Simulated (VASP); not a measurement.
# SnTe2 (P4_2/mnm) in VASP: settings compared, part 2 of 2

VASP 6.6.1. The steps go on from the part before.

### Step 3. Single point, PBEsol

This run uses another cell than the first one, of 34.68 Å³/atom.

The input, INCAR:

```
SYSTEM = SnTe2
PREC = Accurate
ENCUT = 520
EDIFF = 1E-6
ISMEAR = -1
SIGMA = 0.02
LREAL = .False.
LASPH = .True.
NELM = 80
ALGO = Normal
ISIF = 2
LWAVE = .False.
LCHARG = .False.
GGA = PS
NBANDS = 35
```

The input, KPOINTS:

```
regular mesh
0
Gamma
  4 4 6
  0 0 0
```

The input, POSCAR:

```
SnTe2
1.0
    6.8833666991      0.0000000000      0.0000000000
    0.0000000000      6.8833666991      0.0000000000
    0.0000000000      0.0000000000      4.3917843838
Sn Te
2 4
Direct
    0.0000000000      0.0000000000      0.0000000000
    0.5000000000      0.5000000000      0.5000000000
    0.3008077781      0.3008077781      0.0000000000
    0.1991922219      0.8008077781      0.5000000000
    0.8008077781      0.1991922219      0.5000000000
    0.6991922219      0.6991922219      0.0000000000
```

Potentials or basis: VASP PAW PBE potentials, release 64 (Sn_d, Te).

On the command line:

```bash
$ cat potpaw_PBE.64/Sn_d/POTCAR potpaw_PBE.64/Te/POTCAR > POTCAR
$ mpirun -np 1 vasp_std > vasp.out
```

It took 3.8 min on 1 thread of Oxide Virtual Turin-like, shared host; peak memory 0.36 GiB.

The run converged. Its results:

| Item | Value |
| --- | --- |
| Free energy | -21.9577 eV |
| Pressure | 0.0 GPa |
| Largest force | 0.007 eV/Å |
| Band gap on the k mesh | zero (bands 26 and 27 overlap by 0.11 eV) |

Forces on the atoms (eV/Å):
```
Sn   0.000  0.000  0.000
Sn   0.000  0.000  0.000
Te  -0.005 -0.005  0.000
Te   0.005 -0.005  0.000
Te  -0.005  0.005  0.000
Te   0.005  0.005  0.000
```

Levels at points of the mesh, in eV from the Fermi level:
| k point | band 23 | band 24 | band 25 | band 26 | band 27 | band 28 | band 29 | band 30 |
| --- | --- | --- | --- | --- | --- | --- | --- | --- |
| (0.00, 0.00, 0.00) | -0.71 | -0.71 | 0.04 | 0.04 | 0.63 | 0.71 | 1.86 | 1.86 |
| (0.50, 0.00, 0.00) | -0.52 | -0.52 | -0.20 | -0.20 | 0.26 | 0.26 | 2.53 | 2.53 |
| (0.50, 0.50, 0.00) | -0.81 | -0.81 | -0.80 | -0.80 | 0.14 | 0.14 | 2.81 | 2.81 |
| (0.00, 0.00, 0.50) | -1.32 | -1.32 | -1.11 | -1.11 | 0.37 | 0.37 | 4.74 | 4.74 |
| (0.50, 0.00, 0.50) | -0.59 | -0.59 | -0.32 | -0.32 | 1.17 | 1.17 | 1.79 | 1.79 |
| (0.50, 0.50, 0.50) | -0.62 | -0.62 | -0.45 | -0.45 | -0.03 | -0.03 | 3.53 | 3.53 |

Caveat: the structure was generated, so it needn't be the stable form of SnTe2; semilocal functionals underestimate gaps, and a narrow one can read as zero; the PAW data sets were made with another functional, which shifts forces and pressure a little; spin-orbit coupling is left out, which moves the levels of the heavy elements.

### Step 4. Single point, PBE

This run uses another cell than the first one, of 35.65 Å³/atom.

The input, INCAR:

```
ALGO = Normal ; EDIFF = 1E-7
ENCUT = 520 ; GGA = PE
ISIF = 2 ; ISMEAR = -1
LASPH = True ; LCHARG = False
LREAL = False ; LWAVE = False
NBANDS = 35 ; NELM = 100
PREC = Accurate ; SIGMA = 0.02
```

The input, KPOINTS:

```
k-points
0
Gamma
  4 4 6
```

The input, POSCAR:

```
SnTe2
1.0
    6.9585660208      0.0000000000      0.0000000000
    0.0000000000      6.9585660208      0.0000000000
    0.0000000000      0.0000000000      4.4179121918
Sn Te
2 4
Direct
    0.0000000000      0.0000000000      0.0000000000
    0.5000000000      0.5000000000      0.5000000000
    0.3023537548      0.3023537548      0.0000000000
    0.1976462452      0.8023537548      0.5000000000
    0.8023537548      0.1976462452      0.5000000000
    0.6976462452      0.6976462452      0.0000000000
```

Potentials or basis: VASP PAW PBE potentials, release 64 (Sn_d, Te).

On the command line:

```bash
$ cat potpaw_PBE.64/Sn_d/POTCAR potpaw_PBE.64/Te/POTCAR > POTCAR
$ mpirun -np 1 vasp_std > vasp.out
```

OUTCAR:

```text
EDIFF = 1E-7
   ENCUT = 520
   GGA = PE
   ISIF = 2
   ISMEAR = -1
   LASPH = True
   LREAL = False
   NELM = 100
   PREC = Accurate

 ion  position               nearest neighbor table
   1  0.000  0.000  0.000-   4 2.94   5 2.94   4 2.94   5 2.94   3 2.98   6 2.98
   2  0.500  0.500  0.500-   3 2.94   6 2.94   3 2.94   6 2.94   5 2.98   4 2.98
   3  0.302  0.302  0.000-   2 2.94   2 2.94   1 2.98
   4  0.198  0.802  0.500-   1 2.94   1 2.94   2 2.98
   5  0.802  0.198  0.500-   1 2.94   1 2.94   2 2.98
   6  0.698  0.698  0.000-   2 2.94   2 2.94   1 2.98

[... 1117 lines left out ...]
  -------------------------------------------------------------------------------------
  Total        1.2719837      1.2719837      1.8120264      0.0000000      0.0000000      0.0000000
  in kB        9.5265480      9.5265480     13.5712085      0.0000000      0.0000000      0.0000000
  external PRESSURE =      10.8747682 kB  Pullay stress =       0.0000000 kB

 VOLUME and BASIS-vectors are now :
 -----------------------------------------------------------------------------
  energy-cutoff  :      520.00
  volume of cell :      213.92
      direct lattice vectors                 reciprocal lattice vectors
     6.958566021  0.000000000  0.000000000     0.143707769  0.000000000  0.000000000
     0.000000000  6.958566021  0.000000000     0.000000000  0.143707769  0.000000000
     0.000000000  0.000000000  4.417912192     0.000000000  0.000000000  0.226351262

 POSITION                                       TOTAL-FORCE (eV/Angst)
 -----------------------------------------------------------------------------------
      0.00000      0.00000      0.00000         0.000000      0.000000      0.000000
      3.47928      3.47928      2.20896         0.000000      0.000000      0.000000
      2.10395      2.10395      0.00000        -0.063474     -0.063474      0.000000
      1.37533      5.58323      2.20896         0.063474     -0.063474      0.000000
      5.58323      1.37533      2.20896        -0.063474      0.063474     -0.000000
      4.85462      4.85462      0.00000         0.063474      0.063474     -0.000000
 -----------------------------------------------------------------------------------
    total drift:                                0.000000      0.000000      0.000000

  FREE ENERGIE OF THE ION-ELECTRON SYSTEM (eV)
  ---------------------------------------------------
  free  energy   TOTEN  =       -19.7486455395 eV

  energy  without entropy=      -19.7448615742  energy(sigma->0) =      -19.74675356
```

stdout:

```text
POSCAR found type information on POSCAR SnTe
 POSCAR found :  2 types and       6 ions
 scaLAPACK will be used
 LDA part: xc-table for (Slater+PW92), standard interpolation
 POSCAR, INCAR and KPOINTS ok, starting setup
 FFT: planning ... GRIDC
 FFT: planning ... GRID_SOFT
 FFT: planning ... GRID
 WAVECAR not read
 entering main loop
```

It took 3 min on 1 thread of Oxide Virtual Turin-like, shared host; peak memory 0.36 GiB.

Results:

| Item | Value |
| --- | --- |
| Free energy | -19.7486 eV |
| Pressure | 1.1 GPa |
| Largest force | 0.090 eV/Å |
| Band gap on the k mesh | zero (bands 26 and 27 overlap by 0.08 eV) |

Forces in eV/Å, atoms in the order of the input:
```
Sn   0.000  0.000  0.000
Sn   0.000  0.000  0.000
Te  -0.063 -0.063  0.000
Te   0.063 -0.063  0.000
Te  -0.063  0.063  0.000
Te   0.063  0.063  0.000
```

Caveat: the structure was generated, so it needn't be the stable form of SnTe2; semilocal functionals underestimate gaps, and a narrow one can read as zero; spin-orbit coupling is left out, which moves the levels of the heavy elements.

### Step 5. Summary

```tsv
level	potentials or basis	cell	gap on the mesh (eV)	pressure (GPa)	largest force (eV/Å)
LDA	VASP PAW LDA potentials, release 64 (Sn_d, Te)	a = 6.830, b = 6.830, c = 4.351 Å, 6 atoms, atomic positions A	none	0.0	0.01
PBEsol	VASP PAW PBE potentials, release 64 (Sn_d, Te)	a = 6.883, b = 6.883, c = 4.392 Å, 6 atoms, atomic positions B	none	0.0	0.01
PBE	VASP PAW PBE potentials, release 64 (Sn_d, Te)	a = 6.959, b = 6.959, c = 4.418 Å, 6 atoms, atomic positions C	none	1.1	0.09
```

Alike in all rows: task single point; no spin polarisation; k mesh 4 × 4 × 6; cutoff (eV) 520; smearing fermi-dirac 0.02 eV.

Caveats: the structure was generated, so it needn't be the stable form of SnTe2; semilocal functionals underestimate gaps, and a narrow one can read as zero; spin-orbit coupling is left out, which moves the levels of the heavy elements; the PAW data sets were made with another functional, which shifts forces and pressure a little (at least some runs).

Absolute energies hang on the potentials; compare differences alone.
